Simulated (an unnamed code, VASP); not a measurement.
**KScSe2 in VASP and in the unnamed code**

```
K Se Sc
1.0
     4.25982    0.00000    0.00000
     0.00000    4.25982    0.00000
     0.00000    0.00000   12.42747
K Se Sc
2 4 2
Direct
  0.50000 0.00000 0.88911
  0.00000 0.50000 0.11089
  0.50000 0.00000 0.17476
  0.00000 0.50000 0.39783
  0.50000 0.00000 0.60217
  0.00000 0.50000 0.82524
  0.50000 0.00000 0.37468
  0.00000 0.50000 0.62532
```

Alike in both runs: task single point; functional r2SCAN; k mesh 6 × 6 × 2; no spin polarisation.

```csv
,VASP,unnamed code
version,VASP 6.6.1,unnamed code
potentials or method,"VASP PAW PBE potentials, release 64 (K_sv, Se, Sc_sv)","plane waves, PAW"
plane-wave cutoff (eV),520,500
occupations,"gaussian, width 0.01 eV",fixed
valence electrons in the cell,64,104
```

The unnamed code gave:

* gap on the k mesh at the Fermi level (eV): 0.72
* pressure (GPa): -2.6
* rms of the force components (eV/Å): 0.146

Question: Estimate VASP's values.

Answer: gap on the k mesh at the Fermi level (eV): 0.72; pressure (GPa): -2.5; rms of the force components (eV/Å): 0.133.

VASP's potentials were made for PBE, not for r2SCAN. VASP's potentials hold 64 valence electrons a cell and the unnamed code's 104, so a difference there can come from the potentials and not from the codes.

Cost of the runs:

|  | VASP | unnamed code |
| --- | --- | --- |
| wall time | not given | 19 s |
| run on | 1 core | 2 threads |
| processor | virtual AMD Turin | Arm Neoverse V1 |
| launch command | `mpirun -np 1 vasp_std > vasp.out` | `dft run input.yaml --threads 2 --pin off --max-ram 3686MiB --backend cpu --events-out ev --progress --plain --runs-dir out` |

Each time is that of a single run on a shared host, so it is rough. A time includes anything else that the run computed. The unnamed code was a development build. These times show the scale of the cost.
